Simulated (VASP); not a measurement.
Wanted: the native input for a VASP 6.6.1 run.

* Task: single point
* Functional: LDA
* Potentials or basis: VASP PAW LDA potentials, release 64 (Ga_d, P)
* Cutoff: 520 eV
* k mesh: 9 × 9 × 9
* Occupations: gaussian, width 0.05 eV
* Spin: no spin polarisation
* Dipole correction: no
* Further INCAR settings: ALGO = Normal; EDIFF = 1e-07; NBANDS = 26

The structure of GaP lies in POSCAR:

```
GaP
1.0
    1.9075924172      1.1013489956      6.7310034306
   -1.9075924172      1.1013489956      6.7310034306
    0.0000000000     -2.2026979912      6.7310034306
Ga P
2 2
Direct
    0.4359784395      0.4359784395      0.4359784395
    0.5640215605      0.5640215605      0.5640215605
    0.0580350955      0.0580350955      0.0580350955
    0.9419649045      0.9419649045      0.9419649045
```

One way to write it, as run:

INCAR

```
SYSTEM = GaP
ALGO = Normal
EDIFF = 1E-7
ENCUT = 520
ISIF = 2
ISMEAR = 0
LASPH = .TRUE.
LCHARG = .TRUE.
LELF = .TRUE.
LREAL = .FALSE.
LVHAR = .TRUE.
LWAVE = .FALSE.
NBANDS = 26
NELM = 60
PREC = Accurate
SIGMA = 0.05
```

KPOINTS

```
k-points
0
G
  9 9 9
  0 0 0
```

Potentials or basis: VASP PAW LDA potentials, release 64 (Ga_d, P).

Launch:

```bash
$ cat potpaw_LDA.64/Ga_d/POTCAR potpaw_LDA.64/P/POTCAR > POTCAR
$ mpirun -np 1 vasp_std > vasp.out
```

Results of the run:

```
Pressure               : -5.4 GPa
Largest force          : 0.566 eV/Å
Band gap on the k mesh : 0.50 eV (least direct gap 0.58 eV)
```

Caveat: the stress differs along the axes, from -12 to -2 GPa; semilocal functionals underestimate gaps, and a narrow one can read as zero.

Run time: 7.9 min on 1 thread of Intel(R) Xeon(R) Platinum 8259CL CPU @ 2.50GHz (Skylake/Cascade Lake), with other jobs on the host, peak memory 0.39 GiB.
